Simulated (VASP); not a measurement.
# AlNi (Pm-3m) in VASP: notebook

Runs on AlNi. Level: PBEsol. Tasks: single point.

All numbers are computed with VASP 6.6.1; they aren't measurements. Logs are shortened: lines on timing, memory, paths and dates and some standing lists are left out, and cuts for length are marked.

### Step 1. The cell of the first run

Symmetry: Pm-3m, No. 221, cubic system. The conventional cell has a = 2.938 Å, b = 2.938 Å, c = 2.938 Å, α = 90.00°, β = 90.00°, γ = 90.00°. Al (site symmetry m-3m) has 8 Ni at 2.54 Å and 6 Al at 2.94 Å within 3.4 Å. Within 3.4 Å of Ni (site symmetry m-3m) lie 8 Al at 2.54 Å and 6 Ni at 2.94 Å.

### Step 2. Single point, PBEsol, collinear spin, ferromagnetic start

Contents of INCAR:

```
PREC = Accurate
ENCUT = 600
EDIFF = 1E-6
ISMEAR = -1
SIGMA = 0.1
LREAL = False
LASPH = True
NELM = 200
ALGO = Normal
ISIF = 2
LWAVE = False
LCHARG = True
ISPIN = 2
MAGMOM = 0 1
LORBIT = 11
LMAXMIX = 4
GGA = PS
LELF = True
LVHAR = True
NBANDS = 18
GGA_COMPAT = False
```

Contents of KPOINTS:

```
regular mesh
0
Gamma
  10 10 10
```

Contents of POSCAR:

```
AlNi
1.0
    2.9375045414      0.0000000000      0.0000000000
    0.0000000000      2.9375045414      0.0000000000
    0.0000000000      0.0000000000      2.9375045414
Al Ni
1 1
Direct
    0.0000000000      0.0000000000      0.0000000000
    0.5000000000      0.5000000000      0.5000000000
```

Potentials or basis: VASP PAW PBE potentials, release 64 (Al, Ni).

The run is started by

```sh
> cat potpaw_PBE.64/Al/POTCAR potpaw_PBE.64/Ni/POTCAR > POTCAR
> mpirun -np 1 vasp_std > vasp.out
```

OUTCAR:

```text
PREC = Accurate
   ENCUT = 600
   EDIFF = 1E-6
   ISMEAR = -1
   LREAL = False
   LASPH = True
   NELM = 200
   ISIF = 2
   ISPIN = 2
   LORBIT = 11
   GGA = PS

 ion  position               nearest neighbor table
   1  0.000  0.000  0.000-   2 2.54   2 2.54   2 2.54   2 2.54   2 2.54   2 2.54   2 2.54   2 2.54

   2  0.500  0.500  0.500-   1 2.54   1 2.54   1 2.54   1 2.54   1 2.54   1 2.54   1 2.54   1 2.54

  LATTYP: Found a simple cubic cell.
 ALAT       =     2.9375045414

  Lattice vectors:

 A1 = (   2.9375045414,   0.0000000000,   0.0000000000)
 A2 = (   0.0000000000,   2.9375045414,   0.0000000000)
 A3 = (   0.0000000000,   0.0000000000,   2.9375045414)

Analysis of symmetry for initial positions (statically):
=====================================================================
 Subroutine PRICEL returns:
 Original cell was already a primitive cell.

 Routine SETGRP: Setting up the symmetry group for a
 simple cubic supercell.

 Subroutine GETGRP returns: Found 48 space group operations
 (whereof 48 operations were pure point group operations)
 out of a pool of 48 trial point group operations.

The static configuration has the point symmetry O_h .

Analysis of symmetry for dynamics (positions and initial velocities):
=====================================================================
 Subroutine PRICEL returns:
 Original cell was already a primitive cell.

 Routine SETGRP: Setting up the symmetry group for a
 simple cubic supercell.

 Subroutine GETGRP returns: Found 48 space group operations
 (whereof 48 operations were pure point group operations)
 out of a pool of 48 trial point group operations.

The dynamic configuration has the point symmetry O_h .

Analysis of structural, dynamic, and magnetic symmetry:
=====================================================================
 Subroutine PRICEL returns:
 Original cell was already a primitive cell.

 Routine SETGRP: Setting up the symmetry group for a
 simple cubic supercell.

 Subroutine GETGRP returns: Found 48 space group operations
 (whereof 48 operations were pure point group operations)
 out of a pool of 48 trial point group operations.

The overall configuration has the point symmetry O_h .

 Subroutine INISYM returns: Found 48 space group operations
 (whereof 48 operations are pure point group operations),
 and found     1 'primitive' translations

----------------------------------------------------------------------------------------

                                     Primitive cell

  volume of cell :      25.3475

  direct lattice vectors                    reciprocal lattice vectors
     2.937504541  0.000000000  0.000000000     0.340425006  0.000000000  0.000000000
     0.000000000  2.937504541  0.000000000     0.000000000  0.340425006  0.000000000
     0.000000000  0.000000000  2.937504541     0.000000000  0.000000000  0.340425006

  length of vectors
     2.937504541  2.937504541  2.937504541     0.340425006  0.340425006  0.340425006

  position of ions in fractional coordinates (direct lattice)
     0.000000000  0.000000000  0.000000000
     0.500000000  0.500000000  0.500000000

  ion indices of the primitive-cell ions
   primitive index   ion index
                 1           1
                 2           2

----------------------------------------------------------------------------------------

 KPOINTS: regular mesh

Automatic generation of k-mesh.
 Grid dimensions read from file:
 generate k-points for:   10   10   10

 Generating k-lattice:

  Cartesian coordinates                     Fractional coordinates (reciprocal lattice)
     0.034042501  0.000000000  0.000000000     0.100000000  0.000000000  0.000000000
     0.000000000  0.034042501  0.000000000     0.000000000  0.100000000  0.000000000
     0.000000000  0.000000000  0.034042501     0.000000000  0.000000000  0.100000000

  Length of vectors
     0.034042501  0.034042501  0.034042501

  Shift w.r.t. Gamma in fractional coordinates (k-lattice)
     0.000000000  0.000000000  0.000000000

 Subroutine IBZKPT returns following result:
 ===========================================

 Found     56 irreducible k-points:

 Following reciprocal coordinates:
            Coordinates               Weight
  0.000000  0.000000  0.000000      1.000000
  0.100000  0.000000  0.000000      6.000000
  0.200000  0.000000  0.000000      6.000000
  0.300000  0.000000  0.000000      6.000000
  0.400000  0.000000  0.000000      6.000000
  0.500000  0.000000  0.000000      3.000000
[... 16 lines left out ...]
  0.200000  0.100000  0.100000     24.000000
  0.300000  0.100000  0.100000     24.000000
 [... further k-points ...]
   k-points           NKPTS =     56   k-points in BZ     NKDIM =     56   number of bands    NBANDS=     18
   number of dos      NEDOS =    301   number of ions     NIONS =      2
   total plane-waves  NPLWV =  13824
   dimension x,y,z NGX =    24 NGY =   24 NGZ =   24
   dimension x,y,z NGXF=    48 NGYF=   48 NGZF=   48
   ions per type =               1   1
   NGX,Y,Z   is equivalent  to a cutoff of  13.58, 13.58, 13.58 a.u.
   NGXF,Y,Z  is equivalent  to a cutoff of  27.17, 27.17, 27.17 a.u.
 SYSTEM =  unknown system
   PREC   = accura    normal or accurate (medium, high low for compatibility)
   ISTART =      0    job   : 0-new  1-cont  2-samecut
   ICHARG =      2    charge: 1-file 2-atom 10-const
   ISPIN  =      2    spin polarized calculation?
   LNONCOLLINEAR =      F non collinear calculations
   LSORBIT =      F    spin-orbit coupling
   LASPH  =      T    aspherical Exc in radial PAW
   ENCUT  =  600.0 eV  44.10 Ry    6.64 a.u.   5.87  5.87  5.87*2*pi/ulx,y,z
   NELM   =    200;   NELMIN=  2; NELMDL= -5     # of ELM steps
   EDIFF  = 0.1E-05   stopping-criterion for ELM
   LREAL  =      F    real-space projection
   EDIFFG = 0.1E-04   stopping-criterion for IOM
   NSW    =      0    number of steps for IOM
   IBRION =     -1    ionic relax: 0-MD 1-quasi-New 2-CG
   NFREE  =      0    steps in history (QN), initial steepest desc. (CG)
   ISIF   =      2    stress and relaxation
   ISYM   =      2    0-nonsym 1-usesym 2-fastsym
   POTIM  = 0.5000    time-step for ionic-motion
   TEBEG  =    0.0;   TEEND  =   0.0 temperature during run
   PSTRESS=    0.0 pullay stress
   NELECT =      13.0000    total number of electrons
   NUPDOWN=      -1.0000    fix difference up-down
   EMIN   =  10.00;   EMAX   =-10.00  energy-range for DOS
   EFERMI =   0.00;   METHOD = LEGACY
   ISMEAR =    -1;   SIGMA  =   0.10  broadening in eV -4-tet -1-fermi 0-gaus
   EFERMI_NEDOS =   21; number of points for ismear=-14 and -15
   IALGO  =     38    algorithm
   IMIX   =      4    mixing-type and parameters
     AMIX     =   0.40;   BMIX     =  1.00
     AMIX_MAG =   1.60;   BMIX_MAG =  1.00
  volume/ion in A,a.u.               =      12.67        85.53
  Fermi-wavevector in a.u.,A,eV,Ry     =   1.310421  2.476336 23.363956  1.717202
  Thomas-Fermi vector in A             =   2.440952
   LORBIT       =     11    0 simple, 1 ext, 2 COOP (PROOUT), +10 PAW based schemes
   GGA     = PS    functional components
   LHFCALC =     F    Hartree Fock is set to
   AEXX    =    0.0000 exact exchange contribution
   IVDW    =     0    specifies the selected vdW correction
   LEPSILON=     F    determine dielectric tensor
   LRPA    =     F    only Hartree local field effects (RPA)
 spin polarized calculation
  energy-cutoff  :      600.00
  volume of cell :       25.35
 maximum number of plane-waves:       870
 NGX is ok and might be reduce to    24

 number of electron      12.9999995 magnetization      -0.0232798

 number of electron      12.9999995 magnetization       0.0006626

 Free energy of the ion-electron system (eV)
  ---------------------------------------------------
  ext. energy  EPLUGINS =         0.00000000
  ---------------------------------------------------
  free energy    TOTEN  =       -11.53172928 eV

  energy without entropy =      -11.50520933  energy(sigma->0) =      -11.51846931

 E-fermi :   9.1707     XC(G=0): -11.8866

 val. band max:        9.1623012650   @ k =   0.4000   0.4000   0.2000
 cond. band min:       9.2318395054   @ k =   0.4000   0.3000   0.2000
 fundamental gap:      0.0695382404
 Fermi energy:         9.1706922882

 spin component 1

 k-point     1 :       0.0000    0.0000    0.0000
  band No.  band energies     occupation
      1      -1.5619      1.00000
      2       6.1817      1.00000
      3       6.1817      1.00000
      4       7.7227      1.00000
      5       7.7227      1.00000
      6       7.7227      1.00000
[... 10 lines left out ...]
     17      31.9168      0.00000
     18      31.9168      0.00000
[... 463 lines left out ...]
 k-point    24 :       0.3000    0.1000    0.1000
  band No.  band energies     occupation
      1       0.3323      1.00000
      2       5.5474      1.00000
      3       6.4719      1.00000
      4       7.1766      1.00000
      5       7.2490      1.00000
      6       7.6438      1.00000
[... 10 lines left out ...]
     17      29.3483      0.00000
     18      33.4679      0.00000

 [... further k-points ...]

 spin component 2

 k-point     1 :       0.0000    0.0000    0.0000
  band No.  band energies     occupation
      1      -1.5620      1.00000
      2       6.1823      1.00000
      3       6.1823      1.00000
      4       7.7232      1.00000
      5       7.7232      1.00000
      6       7.7232      1.00000
[... 10 lines left out ...]
     17      31.9167      0.00000
     18      31.9167      0.00000
[... 463 lines left out ...]
 k-point    24 :       0.3000    0.1000    0.1000
  band No.  band energies     occupation
      1       0.3322      1.00000
      2       5.5477      1.00000
      3       6.4725      1.00000
      4       7.1770      1.00000
      5       7.2495      1.00000
      6       7.6443      1.00000
[... 10 lines left out ...]
     17      29.3483      0.00000
     18      33.4679      0.00000

 [... further k-points ...]

------------------------ aborting loop because EDIFF is reached ----------------------------------------

  FORCE on cell =-STRESS in cart. coord.  units (eV):
  Direction    XX          YY          ZZ          XY          YZ          ZX
  --------------------------------------------------------------------------------------
  -------------------------------------------------------------------------------------
  Total       -1.7862451     -1.7862451     -1.7862451     -0.0000000      0.0000000     -0.0000000
  in kB     -112.9057340   -112.9057340   -112.9057340     -0.0000000      0.0000000     -0.0000000
  external PRESSURE =    -112.9057340 kB  Pullay stress =       0.0000000 kB

 VOLUME and BASIS-vectors are now :
 -----------------------------------------------------------------------------
  energy-cutoff  :      600.00
  volume of cell :       25.35
      direct lattice vectors                 reciprocal lattice vectors
     2.937504541  0.000000000  0.000000000     0.340425006  0.000000000  0.000000000
     0.000000000  2.937504541  0.000000000     0.000000000  0.340425006  0.000000000
     0.000000000  0.000000000  2.937504541     0.000000000  0.000000000  0.340425006

 POSITION                                       TOTAL-FORCE (eV/Angst)
 -----------------------------------------------------------------------------------
      0.00000      0.00000      0.00000         0.000000      0.000000      0.000000
      1.46875      1.46875      1.46875         0.000000      0.000000      0.000000
 -----------------------------------------------------------------------------------
    total drift:                                0.000000      0.000000     -0.000000

  FREE ENERGIE OF THE ION-ELECTRON SYSTEM (eV)
  ---------------------------------------------------
  free  energy   TOTEN  =       -11.5317292842 eV

  energy  without entropy=      -11.5052093333  energy(sigma->0) =      -11.51846931

 total charge

# of ion       s       p       d       tot
------------------------------------------
    1        0.378   0.388   0.000   0.766
    2        0.457   0.471   8.452   9.380
--------------------------------------------------
tot          0.835   0.859   8.452  10.146

 magnetization (x)

# of ion       s       p       d       tot
------------------------------------------
    1        0.000  -0.000   0.000  -0.000
    2        0.000  -0.000   0.000   0.000
--------------------------------------------------
tot          0.000  -0.000   0.000   0.000
```

It took 40 s on 1 thread of Intel Xeon (Emerald Rapids), shared host; peak memory 0.18 GiB.

Results:

- Free energy: -11.5317 eV
- Pressure: -11.3 GPa
- Net moment: 0.00 μB per cell
- Valence electrons inside the program's atomic spheres: Al 0.77; Ni 9.38

Caveat: the cell stands under tension; the moments typed at the start vanished in this run; the PAW data sets were made with another functional, which shifts forces and pressure a little.

### Step 3. Single point, PBEsol, collinear spin, ferromagnetic start

This run uses another cell than the first one, of 11.24 Å³/atom.

Contents of INCAR:

```
  ALGO = Normal
  EDIFF = 1E-6
  ENCUT = 600
  GGA = PS
  GGA_COMPAT = F
  ISIF = 2
  ISMEAR = -1
  ISPIN = 2
  LASPH = T
  LCHARG = T
  LELF = T
  LMAXMIX = 4
  LORBIT = 11
  LREAL = F
  LVHAR = T
  LWAVE = F
  MAGMOM = 0 1
  NBANDS = 18
  NELM = 200
  PREC = Accurate
  SIGMA = 0.1
```

Contents of KPOINTS:

```
k-points
0
Gamma
  10 10 10
```

Contents of POSCAR:

```
AlNi
1.0
    2.8221875792      0.0000000000      0.0000000000
    0.0000000000      2.8221875792      0.0000000000
    0.0000000000      0.0000000000      2.8221875792
Al Ni
1 1
Direct
    0.0000000000      0.0000000000      0.0000000000
    0.5000000000      0.5000000000      0.5000000000
```

Potentials or basis: VASP PAW PBE potentials, release 64 (Al, Ni).

The run is started by

```sh
> cat potpaw_PBE.64/Al/POTCAR potpaw_PBE.64/Ni/POTCAR > POTCAR
> mpirun -np 1 vasp_std > vasp.out
```

It took 25 s on 1 thread of Intel Xeon 8481C, shared host; peak memory 0.18 GiB.

Results (log left out):

```
Free energy                                           : -11.5783 eV
Pressure                                              : 8.0 GPa
Net moment                                            : 0.00 μB per cell
Valence electrons inside the program's atomic spheres : Al 0.83; Ni 9.59
```

Levels at points of the mesh, in eV from the Fermi level:
Spin up:
```csv
k point,band 4,band 5,band 6,band 7,band 8,band 9
"(0.00, 0.00, 0.00)",-1.68,-1.68,-1.68,5.76,5.76,5.76
"(0.50, 0.00, 0.00)",-2.45,-2.45,-1.58,-0.69,8.36,10.29
"(0.50, 0.50, 0.00)",-3.06,-2.27,-2.27,-1.11,1.57,2.79
"(0.50, 0.50, 0.50)",-1.07,-1.07,1.92,1.92,1.92,4.28
```
Spin down:
```
           k point  band 3  band 4  band 5  band 6  band 7  band 8  band 9  band 10
(0.00, 0.00, 0.00)   -3.56   -1.68   -1.68   -1.68    5.76    5.76    5.76     8.34
(0.50, 0.00, 0.00)   -3.03   -2.45   -2.45   -1.58   -0.69    8.36   10.29    10.29
(0.50, 0.50, 0.00)   -3.06   -3.06   -2.27   -2.27   -1.11    1.57    2.79    12.98
(0.50, 0.50, 0.50)   -4.42   -1.07   -1.07    1.92    1.92    1.92    4.28     4.74
```

Caveat: the cell stands under pressure; the moments typed at the start vanished in this run; the PAW data sets were made with another functional, which shifts forces and pressure a little.
